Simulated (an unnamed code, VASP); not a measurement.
YB: VASP beside the unnamed code

INCAR

```
PREC = Accurate
ENCUT = 500
EDIFF = 1E-7
ISMEAR = 0
SIGMA = 0.1
LREAL = False
LASPH = True
NELM = 120
ALGO = Normal
ISIF = 3
LWAVE = False
LCHARG = False
GGA = PE
IBRION = 2
NSW = 100
EDIFFG = -0.05
GGA_COMPAT = False
NELMIN = 4
```

File KPOINTS:

```
regular mesh
0
Gamma
  9 9 9
```

Contents of POSCAR:

```
YB
1.0
    1.2133384615      0.7005212874      3.9627468214
   -1.2133384615      0.7005212874      3.9627468214
    0.0000000000     -1.4010425748      3.9627468214
Y B
1 1
Direct
    0.5000000000      0.5000000000      0.5000000000
    0.0000000000      0.0000000000      0.0000000000
```

Input for the unnamed code:

```yaml
crystal:
  lattice:
    - [1.2133384615, 0.7005212874, 3.9627468214]
    - [-1.2133384615, 0.7005212874, 3.9627468214]
    - [0.0, -1.4010425748, 3.9627468214]
  atoms:
    - { symbol: "Y", position: [0.5, 0.5, 0.5] }
    - { symbol: B, position: [0.0, 0.0, 0.0] }
basis:
  ecutwfc: 420
kpoints:
  mp_grid: { grid: [9, 9, 9] }
hamiltonian:
  xc: pbe
scf:
  occupations: { method: gaussian, width: 0.1 }
output:
  forces: true
  stress: true
  eigenvalues: true
relax:
  adjacent_minimum: "off"
  f_tol: 0.05
  max_steps: 80
  cell: { stress_tol: 0.5 }
```

Alike in both runs: task relaxation of cell and atoms; functional PBE; k mesh 9 × 9 × 9; occupations gaussian, width 0.1 eV; no spin polarisation.

|  | VASP | unnamed code |
| --- | --- | --- |
| version | VASP 6.6.1 | unnamed code |
| potentials or method | VASP PAW PBE potentials, release 64 (Y_sv, B) | scalar-relativistic, plane waves, PAW |
| plane-wave cutoff (eV) | 500 | 420 |
| valence electrons in the cell | 14 | 14 |

```tsv
	VASP	unnamed code	unnamed code less VASP
gap on the k mesh at the Fermi level, each at its own relaxed structure (eV)	none	none	-
relaxed volume (Å³/atom)	18.78	19.06	+0.281
relaxed length of the cell vector where the two differ most in proportion (Å)	4.000	3.967	-0.0329
```

A gap of «none» marks a metal or a gap that the smearing closes.

Noted on VASP's run: the volume moved by over 15 %.
